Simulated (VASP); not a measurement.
# Ta2SiO3 (P3m1) in VASP: relaxation of cell and atoms with PBE

Aim: the relaxation of cell and atoms of Ta2SiO3 with PBE.

Program: VASP 6.6.1. These are calculated values, not measurements. Logs are shortened: lines on timing, memory, paths and dates and some standing lists are left out, and cuts for length are marked.

**1. The cell of the first run**

It takes space group P3m1 (No. 156, trigonal). The conventional cell has a = 3.862 Å, b = 3.862 Å, c = 6.114 Å, α = 90.00°, β = 90.00°, γ = 120.00°. Ta (site symmetry 3m) has 3 Si at 2.48 Å and 9 O at 2.58 to 3.00 Å and 2 Ta at 2.81 to 3.31 Å within 3.4 Å. Within 3.4 Å of Ta (site symmetry 3m) lie 9 O at 2.58 to 3.00 Å and 2 Ta at 2.81 to 3.31 Å and 3 Si at 2.81 Å. Within 3.0 Å of Si (site symmetry 3m) lie 4 O at 2.26 to 2.40 Å and 6 Ta at 2.48 to 2.81 Å. Within 3.0 Å of O (site symmetry 3m) lie 3 Si at 2.26 Å and 6 Ta at 2.60 to 2.67 Å and 1 O at 2.64 Å. O (site symmetry 3m) has 4 O at 2.34 to 2.64 Å and 6 Ta at 2.58 to 3.00 Å within 3.1 Å. O (site symmetry 3m) has 3 O at 2.34 Å and 1 Si at 2.40 Å and 6 Ta at 2.58 to 3.00 Å within 3.1 Å.

The cell was generated, and may not be a known phase.

**2. Relaxation of cell and atoms, PBE**

INCAR

```
ALGO = Normal
EDIFF = 1E-7
EDIFFG = -0.08
ENCUT = 600
GGA = PE
GGA_COMPAT = F
IBRION = 2
ISIF = 3
ISMEAR = 0
LASPH = T
LCHARG = F
LREAL = F
LWAVE = F
NELM = 120
NELMIN = 4
NSW = 36
PREC = Accurate
SIGMA = 0.15
```

KPOINTS

```
k-points
0
Gamma
  4 4 2
```

POSCAR

```
Ta2SiO3
1.0
    3.8617300800      0.0000000000      0.0000000000
   -1.9308650400      3.3443563500      0.0000000000
    0.0000000000      0.0000000000      6.1138159500
Ta Si O
2 1 3
Direct
    0.3333333300      0.6666666700      0.7227060200
    0.3333333300      0.6666666700      0.2637200100
    0.0000000000      0.0000000000      0.5437650100
    0.6666666700      0.3333333300      0.4834040100
    0.6666666700      0.3333333300      0.0508360000
    0.0000000000      0.0000000000      0.9355679800
```

Potentials or basis: VASP PAW PBE potentials, release 64 (Ta_pv, Si, O).

Run with:

```sh
$ cat potpaw_PBE.64/Ta_pv/POTCAR potpaw_PBE.64/Si/POTCAR potpaw_PBE.64/O/POTCAR > POTCAR
$ mpirun -np 1 vasp_std > vasp.out
```

OUTCAR:

```text
EDIFF = 1E-7
   EDIFFG = -0.08
   ENCUT = 600
   GGA = PE
   IBRION = 2
   ISIF = 3
   ISMEAR = 0
   LASPH = T
   LREAL = F
   NELM = 120
   NELMIN = 4
   NSW = 36
   PREC = Accurate

 ion  position               nearest neighbor table
   1  0.333  0.667  0.723-   3 2.48   3 2.48   3 2.48   6 2.58   6 2.58   6 2.58   4 2.67   4 2.67
                             4 2.67   2 2.81   2 3.31
   2  0.333  0.667  0.264-   5 2.58   5 2.58   5 2.58   4 2.60   4 2.60   4 2.60   1 2.81   3 2.81
                             3 2.81   3 2.81   1 3.31
   3  0.000  0.000  0.544-   4 2.26   4 2.26   4 2.26   6 2.40   1 2.48   1 2.48   1 2.48   2 2.81
                             2 2.81   2 2.81
   4  0.667  0.333  0.483-   3 2.26   3 2.26   3 2.26   2 2.60   2 2.60   2 2.60   1 2.67   1 2.67
                             1 2.67
   5  0.667  0.333  0.051-   2 2.58   2 2.58   2 2.58
   6  0.000  0.000  0.936-   3 2.40   1 2.58   1 2.58   1 2.58

  LATTYP: Found a hexagonal cell.
 ALAT       =     3.8617300800
 C/A-ratio  =     1.5831805495

  Lattice vectors:

 A1 = (   3.8617300800,   0.0000000000,   0.0000000000)
 A2 = (  -1.9308650400,   3.3443563500,   0.0000000000)
 A3 = (   0.0000000000,   0.0000000000,   6.1138159500)

Analysis of symmetry for initial positions (statically):
=====================================================================
 Subroutine PRICEL returns:
 Original cell was already a primitive cell.

 Routine SETGRP: Setting up the symmetry group for a
 hexagonal supercell.

 Subroutine GETGRP returns: Found  6 space group operations
 (whereof  6 operations were pure point group operations)
 out of a pool of 24 trial point group operations.

The static configuration has the point symmetry C_3v.

Analysis of symmetry for dynamics (positions and initial velocities):
=====================================================================
 Subroutine PRICEL returns:
 Original cell was already a primitive cell.

 Routine SETGRP: Setting up the symmetry group for a
 hexagonal supercell.

 Subroutine GETGRP returns: Found  6 space group operations
 (whereof  6 operations were pure point group operations)
 out of a pool of 24 trial point group operations.

The dynamic configuration has the point symmetry C_3v.

 Subroutine INISYM returns: Found  6 space group operations
 (whereof  6 operations are pure point group operations),
 and found     1 'primitive' translations

----------------------------------------------------------------------------------------
[... 88 lines left out ...]
   IBRION =      2    ionic relax: 0-MD 1-quasi-New 2-CG
   NFREE  =      1    steps in history (QN), initial steepest desc. (CG)
   ISIF   =      3    stress and relaxation
   ISYM   =      2    0-nonsym 1-usesym 2-fastsym
   POTIM  = 0.5000    time-step for ionic-motion
   TEBEG  =    0.0;   TEEND  =   0.0 temperature during run
   PSTRESS=    0.0 pullay stress
   NELECT =      44.0000    total number of electrons
   NUPDOWN=      -1.0000    fix difference up-down
   EMIN   =  10.00;   EMAX   =-10.00  energy-range for DOS
   EFERMI =   0.00;   METHOD = LEGACY
   ISMEAR =     0;   SIGMA  =   0.15  broadening in eV -4-tet -1-fermi 0-gaus
   EFERMI_NEDOS =   21; number of points for ismear=-14 and -15
   IALGO  =     38    algorithm
   IMIX   =      4    mixing-type and parameters
     AMIX     =   0.40;   BMIX     =  1.00
     AMIX_MAG =   1.60;   BMIX_MAG =  1.00
  volume/ion in A,a.u.               =      13.16        88.81
  Fermi-wavevector in a.u.,A,eV,Ry     =   1.347173  2.545788 24.692884  1.814876
  Thomas-Fermi vector in A             =   2.474945
   LORBIT       =      0    0 simple, 1 ext, 2 COOP (PROOUT), +10 PAW based schemes
   GGA     = PE    functional components
   LHFCALC =     F    Hartree Fock is set to
   AEXX    =    0.0000 exact exchange contribution
   IVDW    =     0    specifies the selected vdW correction
   LEPSILON=     F    determine dielectric tensor
   LRPA    =     F    only Hartree local field effects (RPA)
 conjugate gradient relaxation of ions
 non-spin polarized calculation
 Gauss-broadening in eV      SIGMA  =   0.15
  energy-cutoff  :      600.00
  volume of cell :       78.96
 maximum number of plane-waves:      2671
 NGX is ok and might be reduce to    32
   NGX = 15   NGY = 15   NGZ = 25

--------------------------------------- Ionic step        1  -------------------------------------------

 number of electron      43.9999999 magnetization

 Free energy of the ion-electron system (eV)
  ---------------------------------------------------
  ext. energy  EPLUGINS =         0.00000000
  ---------------------------------------------------
  free energy    TOTEN  =       -44.28244500 eV

  energy without entropy =      -44.25082365  energy(sigma->0) =      -44.26663432

------------------------ aborting loop because EDIFF is reached ----------------------------------------

  FORCE on cell =-STRESS in cart. coord.  units (eV):
  Direction    XX          YY          ZZ          XY          YZ          ZX
  --------------------------------------------------------------------------------------
  -------------------------------------------------------------------------------------
  Total       -5.3435635     -5.3435635     -9.8422295     -0.0000000     -0.0000000      0.0000000
  in kB     -108.4263236   -108.4263235   -199.7088215     -0.0000000     -0.0000000      0.0000000
  external PRESSURE =    -138.8538228 kB  Pullay stress =       0.0000000 kB
[... 101 lines left out ...]
  FREE ENERGIE OF THE ION-ELECTRON SYSTEM (eV)
  ---------------------------------------------------
  free  energy   TOTEN  =       -46.1447253122 eV

  energy  without entropy=      -46.1104148558  energy(sigma->0) =      -46.12757008

[... ionic steps 4 to 23 ...]

--------------------------------------- Ionic step       24  -------------------------------------------

 number of electron      44.0000017 magnetization

------------------------ aborting loop because EDIFF is reached ----------------------------------------
[... 75 lines left out ...]
--------------------------------------- Ionic step       26  -------------------------------------------

 number of electron      44.0000015 magnetization

 Free energy of the ion-electron system (eV)
  ---------------------------------------------------
  ext. energy  EPLUGINS =         0.00000000
  ---------------------------------------------------
  free energy    TOTEN  =       -50.45685686 eV

  energy without entropy =      -50.43643920  energy(sigma->0) =      -50.44664803

 E-fermi :   6.5916     XC(G=0): -11.4426

 val. band max:        6.1682067174   @ k =   0.2500   0.0000   0.5000
 cond. band min:       6.6940143293   @ k =   0.2500   0.0000   0.0000
 fundamental gap:      0.5258076119
 Fermi energy:         6.5915821293

 k-point     1 :       0.0000    0.0000    0.0000
  band No.  band energies     occupation
      1     -29.2864      2.00000
      2     -29.2045      2.00000
      3     -29.2045      2.00000
      4     -28.5850      2.00000
      5     -28.5850      2.00000
      6     -28.4304      2.00000
[... 254 lines left out ...]
  FREE ENERGIE OF THE ION-ELECTRON SYSTEM (eV)
  ---------------------------------------------------
  free  energy   TOTEN  =       -50.4568568613 eV

  energy  without entropy=      -50.4364391957  energy(sigma->0) =      -50.44664803

 reached required accuracy - stopping structural energy minimisation
```

CONTCAR:

```text
Ta2SiO3
   1.00000000000000
     3.2738807625200153    0.0000000000000000    0.0000000000000000
    -1.6369403812600076    2.8352639082403495   -0.0000000000000000
     0.0000000000000000    0.0000000000000000    8.5587201404936799
  Ta              Si              O
     2     1     3
Direct
     0.3333333300000021    0.6666666699999979    0.8572635765599780
     0.3333333300000021    0.6666666699999979    0.1648552371588900
     0.0000000000000000    0.0000000000000000    0.5128344905294819
     0.6666666699999979    0.3333333300000021    0.5214374185584965
     0.6666666699999979    0.3333333300000021    0.2227456567931921
     0.0000000000000000    0.0000000000000000    0.7208626503999597

  0.00000000E+00  0.00000000E+00  0.00000000E+00
  0.00000000E+00  0.00000000E+00  0.00000000E+00
  0.00000000E+00  0.00000000E+00  0.00000000E+00
  0.00000000E+00  0.00000000E+00  0.00000000E+00
  0.00000000E+00  0.00000000E+00  0.00000000E+00
  0.00000000E+00  0.00000000E+00  0.00000000E+00
```

Wall time 8.7 min (1 thread of Intel Xeon 8481C, shared host); peak memory 0.24 GiB.

What came out:

- Free energy: -50.4569 eV
- Relaxed volume: 13.24 Å³/atom
- Relaxed cell: a = 3.274 Å, b = 3.274 Å, c = 8.559 Å, α = 90.00°, β = 90.00°, γ = 120.00°
- Space group after relaxing (to 0.1 Å): P3m1 (No. 156)
- Energy gained by relaxing: 1029.1 meV/atom
- Ionic steps: 26
- Pressure after relaxing: 0.2 GPa
- Largest force after relaxing: 0.049 eV/Å
- Band gap on the k mesh: zero (bands 22 and 23 overlap by 0.21 eV)

Forces on the atoms (eV/Å):
```
Ta   0.000  0.000 -0.007
Ta   0.000  0.000  0.049
Si   0.000  0.000  0.014
O    0.000  0.000 -0.030
O    0.000  0.000  0.019
O    0.000  0.000 -0.046
```

Stress tensor (GPa, compression positive):
```
 0.46  0.00  0.00
 0.00  0.46  0.00
 0.00  0.00 -0.40
```

Step by step:
```
step  energy change (eV)  largest force (eV/Å)  pressure (GPa)  volume (Å³)
   1              0.0000                3.8875          -13.89        78.96
   2             -1.8607                2.4118            9.37        66.60
   3             -1.8623                2.3521           11.58        65.96
   4             -2.9063                1.8665            3.84        68.56
   5             -3.3903                2.3594            1.30        70.68
   6             -3.6789                2.9069           -0.47        74.86
   7             -4.7697                1.8243           -0.66        76.59
   8             -4.7954                1.9551            0.89        76.90
   9             -4.8146                1.6964            0.21        76.80
  10             -5.1167                1.2701            2.33        77.23
  11             -5.1221                1.2531            1.79        77.18
  12             -5.4089                1.2787           -1.46        79.68
  13             -5.5470                1.4308           -4.79        82.14
  14             -5.7563                1.7209           -0.99        80.72
  15             -5.8987                1.3074            4.58        78.92
  16             -6.0247                1.1940            4.37        79.01
  17             -6.0722                1.4725            4.18        79.05
  18             -6.1361                0.6993            0.93        80.03
  19             -6.1430                0.4072           -0.48        80.49
  20             -6.1492                0.3427           -0.54        80.44
  21             -6.1617                0.2483           -0.68        80.27
  22             -6.1572                0.8724           -0.95        79.95
  23             -6.1646                0.4838           -0.81        80.15
  24             -6.1704                0.2915           -0.18        79.78
  25             -6.1724                0.0962            0.54        79.37
  26             -6.1744                0.0491            0.18        79.44
```

Final structure:
```yaml
crystal:
  lattice:
    - [3.27388, 0.00000, 0.00000]
    - [-1.63694, 2.83526, 0.00000]
    - [0.00000, 0.00000, 8.55872]
  atoms:
    - { symbol: Ta, position: [0.33333, 0.66667, 0.85726] }
    - { symbol: Ta, position: [0.33333, 0.66667, 0.16486] }
    - { symbol: Si, position: [0.00000, 0.00000, 0.51283] }
    - { symbol: O, position: [0.66667, 0.33333, 0.52144] }
    - { symbol: O, position: [0.66667, 0.33333, 0.22275] }
    - { symbol: O, position: [0.00000, 0.00000, 0.72086] }
```

Caveat: the k points lie up to 0.55 Å⁻¹ apart in the final cell; a cell axis changed by over 15 % at a fixed basis, so the end point is rough; spin-orbit coupling is left out, which moves the levels of the heavy elements; the relaxation stopped at a loose force limit of 0.08 eV/Å, so its end isn't a converged minimum.

The gap in the log of VASP goes by the Fermi energy; the results here count the filled bands.